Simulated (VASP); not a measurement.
# YTi3O8 (a cell with a defect) in VASP: single point with RPBE

Aim: the single point of YTi3O8 (a cell with a defect) with RPBE.

All numbers are computed with VASP 6.6.1; they aren't measurements. Logs are shortened: lines on timing, memory, paths and dates and some standing lists are left out, and cuts for length are marked.

### Step 1. The cell of the first run

The cell holds a defect, 12 atoms: a = 4.591 Å, b = 4.591 Å, c = 5.878 Å, α = 90.00°, β = 90.00°, γ = 90.00°.

### Step 2. Single point, RPBE, collinear spin

Input file INCAR:

```
SYSTEM = YTi3O8
PREC = Accurate ; ENCUT = 520
EDIFF = 1E-6 ; ISMEAR = -1
SIGMA = 0.05 ; LREAL = .False.
LASPH = .True. ; NELM = 200
ALGO = Normal ; ISIF = 2
LWAVE = .False. ; LCHARG = .False.
ISPIN = 2 ; MAGMOM = 0 0 0 0.16 0.16 0.16 0.16 0.16 0.16 0 0.16 0
LORBIT = 11 ; LMAXMIX = 4
GGA = RP ; NBANDS = 64
GGA_COMPAT = .False.
```

Input file KPOINTS:

```
Automatic mesh
0
Gamma
  2 2 2
  0.5 0.5 0.5
```

Input file POSCAR:

```
YTi3O8
1.0
    4.5914140000      0.0000000000      0.0000000000
    0.0000000000      4.5914140000      0.0000000000
    0.0000000000      0.0000000000      5.8777420000
Ti Y O
3 1 8
Direct
    0.9956270000      0.0001830000      0.9872400000
    0.0045450000      0.0059260000      0.5008660000
    0.4953070000      0.4913810000      0.7506710000
    0.5027690000      0.4914290000      0.2627870000
    0.3056520000      0.2805130000      0.9950290000
    0.3139790000      0.2911140000      0.5007250000
    0.7097740000      0.6947600000      0.0058280000
    0.7119230000      0.6853260000      0.5205200000
    0.2021440000      0.8058700000      0.2506950000
    0.2047600000      0.7951630000      0.7600220000
    0.8069390000      0.1997130000      0.2464750000
    0.8034000000      0.2037960000      0.7550020000
```

Potentials or basis: VASP PAW PBE potentials, release 64 (Ti_sv, Y_sv, O).

Launch:

```bash
cat potpaw_PBE.64/Ti_sv/POTCAR potpaw_PBE.64/Y_sv/POTCAR potpaw_PBE.64/O/POTCAR > POTCAR
mpirun -np 1 vasp_std > vasp.out
```

OUTCAR:

```text
SYSTEM = YTi3O8
   PREC = Accurate
   ENCUT = 520
   EDIFF = 1E-6
   ISMEAR = -1
   LREAL = .False.
   LASPH = .True.
   NELM = 200
   ISIF = 2
   ISPIN = 2
   LORBIT = 11
   GGA = RP

 ion  position               nearest neighbor table
   1  0.996  0.000  0.987-  12 1.88  10 1.90   5 1.92   7 1.92  11 1.98   9 2.02   2 2.86   4 3.58
                             4 3.62   4 3.63
   2  0.005  0.006  0.501-   6 1.93   9 1.96  11 1.96  12 1.98   8 2.00  10 2.03   1 2.86   4 3.49
                             4 3.50   4 3.57   4 3.58
   3  0.495  0.491  0.751-   8 1.90   6 1.92  10 1.93  12 1.94   5 1.94   7 2.02   4 2.87   4 3.01

   4  0.503  0.491  0.263-   6 1.88  11 1.94   9 2.00   8 2.00   7 2.01   5 2.06   3 2.87   3 3.01
                             2 3.49   2 3.50   2 3.57   1 3.58   2 3.58   1 3.62   1 3.63
   5  0.306  0.281  0.995-   1 1.92   3 1.94   4 2.06
   6  0.314  0.291  0.501-   4 1.88   3 1.92   2 1.93
   7  0.710  0.695  0.006-   1 1.92   4 2.01   3 2.02
   8  0.712  0.685  0.521-   3 1.90   2 2.00   4 2.00
   9  0.202  0.806  0.251-   2 1.96   4 2.00   1 2.02
  10  0.205  0.795  0.760-   1 1.90   3 1.93   2 2.03
  11  0.807  0.200  0.246-   4 1.94   2 1.96   1 1.98
  12  0.803  0.204  0.755-   1 1.88   3 1.94   2 1.98

  LATTYP: Found a simple tetragonal cell.
 ALAT       =     4.5914140000
 C/A-ratio  =     1.2801594454

  Lattice vectors:

 A1 = (   4.5914140000,   0.0000000000,   0.0000000000)
 A2 = (   0.0000000000,   4.5914140000,   0.0000000000)
 A3 = (   0.0000000000,   0.0000000000,   5.8777420000)

Analysis of symmetry for initial positions (statically):
=====================================================================
 Subroutine PRICEL returns:
 Original cell was already a primitive cell.

 Routine SETGRP: Setting up the symmetry group for a
 simple tetragonal supercell.

 Subroutine GETGRP returns: Found  1 space group operations
 (whereof  1 operations were pure point group operations)
 out of a pool of 16 trial point group operations.

The static configuration has the point symmetry C_1 .

Analysis of symmetry for dynamics (positions and initial velocities):
=====================================================================
 Subroutine PRICEL returns:
 Original cell was already a primitive cell.

 Routine SETGRP: Setting up the symmetry group for a
 simple tetragonal supercell.

 Subroutine GETGRP returns: Found  1 space group operations
 (whereof  1 operations were pure point group operations)
 out of a pool of 16 trial point group operations.

The dynamic configuration has the point symmetry C_1 .

Analysis of structural, dynamic, and magnetic symmetry:
=====================================================================
 Subroutine PRICEL returns:
 Original cell was already a primitive cell.

 Routine SETGRP: Setting up the symmetry group for a
 simple tetragonal supercell.

 Subroutine GETGRP returns: Found  1 space group operations
 (whereof  1 operations were pure point group operations)
 out of a pool of 16 trial point group operations.

The overall configuration has the point symmetry C_1 .

 Subroutine INISYM returns: Found  1 space group operations
 (whereof  1 operations are pure point group operations),
 and found     1 'primitive' translations

----------------------------------------------------------------------------------------

                                     Primitive cell

  volume of cell :     123.9092

  direct lattice vectors                    reciprocal lattice vectors
[... 77 lines left out ...]
   PREC   = accura    normal or accurate (medium, high low for compatibility)
   ISTART =      0    job   : 0-new  1-cont  2-samecut
   ICHARG =      2    charge: 1-file 2-atom 10-const
   ISPIN  =      2    spin polarized calculation?
   LNONCOLLINEAR =      F non collinear calculations
   LSORBIT =      F    spin-orbit coupling
   LASPH  =      T    aspherical Exc in radial PAW
   ENCUT  =  520.0 eV  38.22 Ry    6.18 a.u.   8.54  8.54 10.93*2*pi/ulx,y,z
   NELM   =    200;   NELMIN=  2; NELMDL= -5     # of ELM steps
   EDIFF  = 0.1E-05   stopping-criterion for ELM
   LREAL  =      F    real-space projection
   EDIFFG = 0.1E-04   stopping-criterion for IOM
   NSW    =      0    number of steps for IOM
   IBRION =     -1    ionic relax: 0-MD 1-quasi-New 2-CG
   NFREE  =      0    steps in history (QN), initial steepest desc. (CG)
   ISIF   =      2    stress and relaxation
   ISYM   =      2    0-nonsym 1-usesym 2-fastsym
   POTIM  = 0.5000    time-step for ionic-motion
   TEBEG  =    0.0;   TEEND  =   0.0 temperature during run
   PSTRESS=    0.0 pullay stress
   NELECT =      95.0000    total number of electrons
   NUPDOWN=      -1.0000    fix difference up-down
   EMIN   =  10.00;   EMAX   =-10.00  energy-range for DOS
   EFERMI =   0.00;   METHOD = LEGACY
   ISMEAR =    -1;   SIGMA  =   0.05  broadening in eV -4-tet -1-fermi 0-gaus
   EFERMI_NEDOS =   21; number of points for ismear=-14 and -15
   IALGO  =     38    algorithm
   IMIX   =      4    mixing-type and parameters
     AMIX     =   0.40;   BMIX     =  1.00
     AMIX_MAG =   1.60;   BMIX_MAG =  1.00
  volume/ion in A,a.u.               =      10.33        69.68
  Fermi-wavevector in a.u.,A,eV,Ry     =   1.498356  2.831481 30.546024  2.245069
  Thomas-Fermi vector in A             =   2.610125
   LORBIT       =     11    0 simple, 1 ext, 2 COOP (PROOUT), +10 PAW based schemes
   GGA     = RP    functional components
   LHFCALC =     F    Hartree Fock is set to
   AEXX    =    0.0000 exact exchange contribution
   IVDW    =     0    specifies the selected vdW correction
   LEPSILON=     F    determine dielectric tensor
   LRPA    =     F    only Hartree local field effects (RPA)
 spin polarized calculation
  energy-cutoff  :      520.00
  volume of cell :      123.91
 maximum number of plane-waves:      3339
 NGX is ok and might be reduce to    36
   NGX = 17   NGY = 17   NGZ = 21

 number of electron      95.0000001 magnetization       0.9157071

 Free energy of the ion-electron system (eV)
  ---------------------------------------------------
  ext. energy  EPLUGINS =         0.00000000
  ---------------------------------------------------
  free energy    TOTEN  =       -95.21587609 eV

  energy without entropy =      -95.17979343  energy(sigma->0) =      -95.19783476

 E-fermi :   4.2417     XC(G=0): -11.2879

 val. band max:        4.1322049376   @ k =  -0.2500  -0.2500   0.2500
 cond. band min:       4.3345429460   @ k =   0.2500  -0.2500   0.2500
 fundamental gap:      0.2023380085
 Fermi energy:         4.2416543957

 spin component 1

 k-point     1 :       0.2500    0.2500    0.2500
  band No.  band energies     occupation
      1     -52.5171      1.00000
      2     -52.1020      1.00000
      3     -52.0918      1.00000
      4     -33.5911      1.00000
      5     -28.8200      1.00000
      6     -28.7019      1.00000
[... 237 lines left out ...]
     58       9.6696      0.00000
     59      10.1423      0.00000
 Fermi energy:         4.2416543957

 spin component 2

 k-point     1 :       0.2500    0.2500    0.2500
  band No.  band energies     occupation
      1     -52.5387      1.00000
      2     -52.1300      1.00000
      3     -52.1170      1.00000
      4     -33.5465      1.00000
      5     -28.8418      1.00000
      6     -28.7238      1.00000
[... 237 lines left out ...]
     58       9.6962      0.00000
     59      10.1642      0.00000
 [bands above 59 left out]

------------------------ aborting loop because EDIFF is reached ----------------------------------------

  FORCE on cell =-STRESS in cart. coord.  units (eV):
  Direction    XX          YY          ZZ          XY          YZ          ZX
  --------------------------------------------------------------------------------------
  -------------------------------------------------------------------------------------
  Total       26.7694588     26.8767777     38.9319575     -3.8416535     -2.3782183     -2.7088092
  in kB      346.1359803    347.5236419    503.4002141    -49.6735669    -30.7509739    -35.0255991
  external PRESSURE =     399.0199454 kB  Pullay stress =       0.0000000 kB

 VOLUME and BASIS-vectors are now :
 -----------------------------------------------------------------------------
  energy-cutoff  :      520.00
  volume of cell :      123.91
      direct lattice vectors                 reciprocal lattice vectors
     4.591414000  0.000000000  0.000000000     0.217797829  0.000000000  0.000000000
     0.000000000  4.591414000  0.000000000     0.000000000  0.217797829  0.000000000
     0.000000000  0.000000000  5.877742000     0.000000000  0.000000000  0.170133361

 POSITION                                       TOTAL-FORCE (eV/Angst)
 -----------------------------------------------------------------------------------
      4.57134      0.00084      5.80274         0.007089     -0.435908      1.469208
      0.02087      0.02721      2.94396        -0.203095     -0.722551     -1.256183
      2.27416      2.25613      4.41225         0.242054      0.440300      1.315022
      2.30842      2.25635      1.54459        -0.192924      2.234253     -3.318162
      1.40337      1.28795      5.84852        -1.016318     -0.784394     -2.623864
      1.44161      1.33662      2.94313        -3.340898     -3.214101      5.589921
      3.25887      3.18993      0.03426         1.374119      1.543359     -3.702580
      3.26873      3.14662      3.05948         1.942992      2.311649      2.762953
      0.92813      3.70008      1.47352        -3.114237      3.024184      0.475425
      0.94014      3.65092      4.46721        -0.245405      0.209311     -0.757443
      3.70499      0.91697      1.44872         4.102568     -4.031039      0.574200
      3.68874      0.93571      4.43771         0.444054     -0.575061     -0.528498
 -----------------------------------------------------------------------------------
    total drift:                                0.000265     -0.001214     -0.000292

  FREE ENERGIE OF THE ION-ELECTRON SYSTEM (eV)
  ---------------------------------------------------
  free  energy   TOTEN  =       -95.2158760948 eV

  energy  without entropy=      -95.1797934250  energy(sigma->0) =      -95.19783476

 total charge

# of ion       s       p       d       f       tot
--------------------------------------------------
    1        2.236   6.328   1.783   0.000  10.347
    2        2.216   6.286   1.712   0.000  10.214
    3        2.231   6.324   1.778   0.000  10.333
    4        2.322   7.189   1.960   0.517  11.987
    5        1.589   3.523   0.000   0.000   5.112
    6        1.598   3.575   0.000   0.000   5.172
    7        1.590   3.508   0.000   0.000   5.098
    8        1.588   3.533   0.000   0.000   5.121
    9        1.593   3.490   0.000   0.000   5.083
   10        1.583   3.502   0.000   0.000   5.085
   11        1.596   3.518   0.000   0.000   5.114
   12        1.584   3.524   0.000   0.000   5.108
--------------------------------------------------
tot         21.726  54.300   7.233   0.517  83.775

 magnetization (x)

# of ion       s       p       d       f       tot
--------------------------------------------------
    1       -0.002   0.002  -0.027   0.000  -0.026
    2       -0.001   0.001  -0.022   0.000  -0.022
    3       -0.001  -0.000  -0.029   0.000  -0.030
    4       -0.002   0.103  -0.005   0.023   0.119
    5        0.001   0.097   0.000   0.000   0.099
    6        0.001   0.045   0.000   0.000   0.046
    7        0.002   0.125   0.000   0.000   0.126
    8        0.001   0.058   0.000   0.000   0.059
    9        0.003   0.180   0.000   0.000   0.182
   10        0.002   0.099   0.000   0.000   0.101
   11        0.002   0.150   0.000   0.000   0.152
   12        0.001   0.066   0.000   0.000   0.067
--------------------------------------------------
tot          0.006   0.925  -0.082   0.023   0.873
```

Run time: 3.8 min. Hardware: 1 thread of Oxide Virtual Turin-like, shared host; peak memory 0.28 GiB.

Results:

| Property | Result |
| --- | --- |
| Free energy | -95.2159 eV |
| Pressure | 39.9 GPa |
| Largest force | 7.262 eV/Å |
| Band gap on the k mesh | 0.20 eV |
| Net moment | 0.92 μB per cell |
| Site moments | Ti -0.03, -0.02 (each value once); Y +0.12; O +0.10, +0.05, +0.13, +0.06, +0.18, +0.15, +0.07 (each value once) μB |
| Valence electrons inside the program's atomic spheres | Ti 10.35, 10.21, 10.33; Y 11.99; O 5.11, 5.17, 5.10, 5.12, 5.08 (each value once) |

Forces in eV/Å, atoms in the order of the input:
```
Ti   0.007 -0.436  1.469
Ti  -0.203 -0.723 -1.256
Ti   0.242  0.440  1.315
Y   -0.193  2.234 -3.318
O   -1.016 -0.784 -2.624
O   -3.341 -3.214  5.590
O    1.374  1.543 -3.703
O    1.943  2.312  2.763
O   -3.114  3.024  0.475
O   -0.245  0.209 -0.757
O    4.103 -4.031  0.574
O    0.444 -0.575 -0.528
```

Levels at points of the mesh, in eV from the valence-band top:
Spin up:
```tsv
k point	band 44	band 45	band 46	band 47	band 48	band 49	band 50	band 51	band 52	band 53
(0.25, 0.25, 0.25)	-0.65	-0.55	-0.38	-0.31	-0.13	2.74	2.88	3.37	3.57	3.86
```
Spin down:
```csv
k point,band 45,band 46,band 47,band 48,band 49,band 50
"(0.25, 0.25, 0.25)",-0.34,-0.20,-0.01,0.24,2.74,2.88
```

Caveat: the k points lie up to 0.68 Å⁻¹ apart; a moment this small can come from the mesh or the smearing; the PAW data sets were made with another functional, which shifts forces and pressure a little.
